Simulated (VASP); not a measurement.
Input of a VASP 6.6.1 run:

INCAR

```
ALGO     = Normal         # electronic algorithm
EDIFF    = 1E-7           # SCF threshold, eV
ENCUT    = 520            # plane-wave cutoff, eV
GGA      = CA             # functional
ISIF     = 2              # what is computed and relaxed
ISMEAR   = -1             # smearing method
ISPIN    = 2              # spin polarisation
LASPH    = True           # aspherical terms in the spheres
LCHARG   = True           # write CHGCAR
LELF     = True           # ELF
LMAXMIX  = 4              # l up to which the mixer works
LORBIT   = 11             # projections on sites
LREAL    = Auto         
LUSENCCL = False        
LVHAR    = True         
LWAVE    = False          # write WAVECAR
MAGMOM   = 0 0 0 0 0 0 0 0 3.5 3.5 3.5 3.5 3.5 3.5 1.8 1.8 0 0 0 0 0 0 0 0 0 0 0 0 0 0 0 0 # initial moments
NBANDS   = 134            # bands
NELM     = 150            # most SCF steps
PREC     = Accurate       # precision mode
SIGMA    = 0.05           # smearing width, eV
```

The input KPOINTS:

```
k-points
0
Gamma
  2 2 2
```

File POSCAR:

```
Li4Mn3CoO8
1.0
    6.2276420000      0.0000000000      0.0000000000
   -0.5748180000      6.1413850000      0.0000000000
   -0.1193010000     -0.0608270000      8.2197180000
Li Mn Co O
8 6 2 16
Direct
   -0.0678706736      0.5049726930      0.0021655244
    0.2916243907      0.8029150623      0.2204698507
    0.2310529932      0.1729009367      0.7537971497
    0.0496266940      0.0632149031      0.4393946362
    0.4147978777      0.5590045270      0.0158156277
    0.9076308500      0.7483478575      0.1905783142
    0.7969359611      0.2512933498      0.7626417354
    0.5977106915      0.0095963720      0.4921336717
    0.2486851064      0.2543621805      0.2389741351
    0.0239178479      0.5175382047      0.4850044734
    0.2385787192      0.7330671775      0.7619604468
    0.7403400975      0.2320226019      0.2456166988
    0.4936521552      0.5100109184      0.5190689024
    0.7458362132      0.7562950407      0.7348548940
   -0.0008352416     -0.0007177848     -0.0116427352
    0.5057839443     -0.0185016159      0.0308161424
    0.1506531493      0.7648980444      0.9902407844
   -0.0109716920      0.0680909725      0.2182069993
   -0.0363530246      0.5619725824      0.7248423851
    0.2859802695      0.2799785844      0.4957712661
    0.2830856099      0.1407183526      0.0181758060
    0.4760036725      0.4889090265      0.2594006266
    0.5053521764      0.9396016890      0.7900392690
    0.2355979672      0.7297290612      0.5252126654
    0.7458837946      0.7944311371      0.9651547657
    0.5156856248      0.0340915267      0.2674665968
    0.5032379925      0.5344910801      0.7564979723
    0.8052723436      0.3047155838      0.4928027945
    0.7743622323      0.1558912226      0.0145990410
    0.9807888841      0.4771236321      0.2367356155
    0.9865008574      0.9800259370      0.7630918725
    0.7154831556      0.7560814082      0.5143607116
```

Potentials or basis: VASP PAW LDA potentials, release 64 (Li_sv, Mn_pv, Co, O).

Command:

```bash
$ cat potpaw_LDA.64/Li_sv/POTCAR potpaw_LDA.64/Mn_pv/POTCAR potpaw_LDA.64/Co/POTCAR potpaw_LDA.64/O/POTCAR > POTCAR
$ mpirun -np 1 vasp_std > vasp.out
```

Task: What does it give for the net moment?

Result: 17.60 μB per cell.

Task: Estimate the largest force.

Result: 4.044 eV/Å.

Task: What does it give for the site moments?

Result: Li +0.00; Mn +3.46, +0.07, +3.34, +3.05, +3.35, +2.51; Co +0.00, +0.23; O +0.02, +0.04, +0.06, +0.05, +0.01, +0.03, +0.11, +0.10, +0.08 (each value once) μB.

Forces in eV/Å, atoms in the order of the input:
```
Li   0.019 -0.032 -0.288
Li   0.227 -0.636  0.814
Li   0.799  0.244 -0.156
Li  -0.366 -0.463  1.464
Li   0.668 -0.300 -0.049
Li  -1.073  0.257  0.291
Li  -0.243 -0.182 -0.230
Li  -0.630  0.305  0.032
Mn   0.777  1.660 -0.050
Mn  -0.699 -0.590  0.355
Mn  -0.247  0.798 -0.244
Mn   1.186  2.548 -0.095
Mn   0.359  0.640 -1.606
Mn  -0.314  1.067  2.667
Co  -0.825 -0.713  0.406
Co   1.955 -0.684 -2.890
O    2.287 -1.764  0.247
O    1.507 -2.141  1.520
O    0.570 -0.887  0.085
O   -1.715 -0.213 -0.063
O   -0.855  2.674  0.251
O   -0.161 -0.731 -0.102
O   -1.235  0.297 -0.321
O    0.415  0.364 -0.231
O    0.470 -1.628  1.679
O   -0.728 -1.011 -0.739
O    0.019 -0.473 -0.938
O   -1.028 -1.336 -0.985
O   -1.350  3.786 -0.443
O    0.336 -0.084  0.706
O   -0.380  0.386 -0.917
O    0.258 -1.160 -0.171
```

Caveat: the k points lie up to 0.51 Å⁻¹ apart; the run started ferromagnetic, and an antiferromagnetic order may lie lower in energy; forces of over 1 eV/Å act on the atoms, so gaps and moduli don't describe the material at rest.

Time and hardware: the LDA single point behind this (32 atoms in its input) took 14 min (wall time) on one NVIDIA H100 GPU, with one MPI rank of AMD EPYC 7R13 (Zen 3). The host and GPU were shared, so the time is rough.
